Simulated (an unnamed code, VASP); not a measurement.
# LiF: VASP beside the unnamed code

File INCAR:

```
SYSTEM = LiF
PREC = Accurate
ENCUT = 600
EDIFF = 1E-6
ISMEAR = 0
SIGMA = 0.02
LREAL = .False.
LASPH = .True.
NELM = 80
ALGO = Normal
ISIF = 3
LWAVE = .False.
LCHARG = .False.
GGA = PE
IBRION = 2
NSW = 100
EDIFFG = -0.01
```

The input KPOINTS:

```
regular mesh
0
Gamma
  8 8 8
  0 0 0
```

The input POSCAR:

```
LiF
1.0
   -3.3084188101      3.3084188101      2.0233489304
    3.3084188101     -3.3084188101      2.0233489304
    3.3084188101      3.3084188101     -2.0233489304
Li F
4 4
Direct
    0.8537333016      0.6462666984      0.5000000000
    0.6462666984      0.1462666984      0.7925333967
    0.3537333016      0.8537333016      0.2074666033
    0.1462666984      0.3537333016      0.5000000000
    0.3498200895      0.1501799105      0.5000000000
    0.6501799105      0.8498200895      0.5000000000
    0.1501799105      0.6501799105      0.8003598210
    0.8498200895      0.3498200895      0.1996401790
```

Input for the unnamed code:

```yaml
crystal:
  lattice:
    - [-3.3084188101, 3.3084188101, 2.0233489304]
    - [3.3084188101, -3.3084188101, 2.0233489304]
    - [3.3084188101, 3.3084188101, -2.0233489304]
  atoms:
    - { symbol: Li, position: [0.8537333016, 0.6462666984, 0.5] }
    - { symbol: Li, position: [0.6462666984, 0.1462666984, 0.7925333967] }
    - { symbol: Li, position: [0.3537333016, 0.8537333016, 0.2074666033] }
    - { symbol: Li, position: [0.1462666984, 0.3537333016, 0.5] }
    - { symbol: F, position: [0.3498200895, 0.1501799105, 0.5] }
    - { symbol: F, position: [0.6501799105, 0.8498200895, 0.5] }
    - { symbol: F, position: [0.1501799105, 0.6501799105, 0.800359821] }
    - { symbol: F, position: [0.8498200895, 0.3498200895, 0.199640179] }
basis:
  ecutwfc: 420
kpoints:
  mp_grid: { grid: [8, 8, 8] }
hamiltonian:
  xc: pbe
scf:
  occupations: { method: gaussian, width: 0.02 }
output:
  forces: true
  stress: true
  eigenvalues: true
relax:
  adjacent_minimum: "off"
  f_tol: 0.01
  max_steps: 80
  cell: { stress_tol: 0.05 }
```

Alike in both runs: task relaxation of cell and atoms; functional PBE; k mesh 8 × 8 × 8; occupations gaussian, width 0.02 eV; no spin polarisation.

```csv
,VASP,unnamed code
version,VASP 6.6.1,unnamed code
potentials or method,"VASP PAW PBE potentials, release 64 (Li_sv, F)","scalar-relativistic, plane waves, PAW"
plane-wave cutoff (eV),600,420
valence electrons in the cell,40,40
```

The unnamed code gave:

* gap on the k mesh at the Fermi level, each at its own relaxed structure (eV): 6.91
* relaxed volume (Å³/atom): 11.05
* relaxed length of the cell vector where the two differ most in proportion (Å): 5.096

**Question.** What did VASP give for the same quantities?

**Answer.** gap on the k mesh at the Fermi level, each at its own relaxed structure (eV): 6.94; relaxed volume (Å³/atom): 10.92; relaxed length of the cell vector where the two differ most in proportion (Å): 5.076.

Noted on VASP's run: the cutoff is under 1.25 times that of the potentials, so the pressure is a little rough.

How long it took:

|  | VASP | unnamed code |
| --- | --- | --- |
| wall time | not given | 28 s |
| run on | 1 core | 1 thread |
| processor | Intel Xeon 8259CL | Arm Neoverse V1 |
| launch command | `mpirun -np 1 vasp_std > vasp.out` | `dft run input.yaml --threads 1 --pin off --max-ram 2560MiB --backend cpu --events-out ev --progress --plain --runs-dir out` |

Each time is that of a single run on a host shared with other jobs, which can slow it. The unnamed code's time covers its whole relaxation, of 4 steps. The unnamed code was a development build. These times show the scale of the cost.
